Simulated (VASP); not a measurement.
Wanted: the native input for a VASP 6.6.1 run.

```yaml
Task: single point
Functional: PBEsol
Potentials_or_basis: VASP PAW PBE potentials, release 64 (Co, Si)
Cutoff: 520 eV
k_mesh: 14 × 14 × 5
Occupations: gaussian, width 0.15 eV
Spin: no spin polarisation
Dipole_correction: no
Further_INCAR_settings: ALGO = Normal; EDIFF = 1e-06; NBANDS = 36
```

The structure of CoSi2 lies in POSCAR:

```
CoSi2
1.0
    2.6562539695     -2.6562539695      0.0000000000
    2.6562539695      0.0000000000     -2.6562539695
    5.1393028581      5.1393028581      5.1393028581
Co Si
3 6
Direct
    1.0000000000      0.0000000000      0.9906483669
    0.3333333333      0.3333333333      0.6460810143
    0.6666666667      0.6666666667      0.3015136618
    0.6666666667      0.6666666667      0.5599391762
    1.0000000000      0.0000000000      0.2153718237
    0.3333333333      0.3333333333      0.9045065287
    0.6666666667      0.6666666667      0.0430881474
    1.0000000000      1.0000000000      0.7322228525
    0.3333333333      0.3333333333      0.3876555000
```

This cell differs from its parent crystal: the distance across one plane changed.

These files were run (other wordings do the same):

INCAR

```
SYSTEM = CoSi2
  ALGO = Normal
  EDIFF = 1E-6
  ENCUT = 520
  GGA = PS
  ISIF = 2
  ISMEAR = 0
  LASPH = .True.
  LCHARG = .False.
  LREAL = .False.
  LWAVE = .False.
  NBANDS = 36
  NELM = 80
  PREC = Accurate
  SIGMA = 0.15
```

KPOINTS

```
k-points
0
Gamma
  14 14 5
  0 0 0
```

Potentials or basis: VASP PAW PBE potentials, release 64 (Co, Si).

The run is started by

```bash
$ cat potpaw_PBE.64/Co/POTCAR potpaw_PBE.64/Si/POTCAR > POTCAR
$ mpirun -np 1 vasp_std > vasp.out
```

Results of the run:

The pressure is 8.8 GPa and the largest force is 4.231 eV/Å. The band gap on the k mesh is zero (an odd number of electrons rules out a gap without spin polarisation).

Caveat: the cell differs from its parent crystal (the distance across one plane changed); the cell stands under pressure; the PAW data sets were made with another functional, which shifts forces and pressure a little; the run has no spin polarisation.

Run time: 14 min on 1 thread of AMD EPYC 7R13 (shared host), peak memory 0.44 GiB.
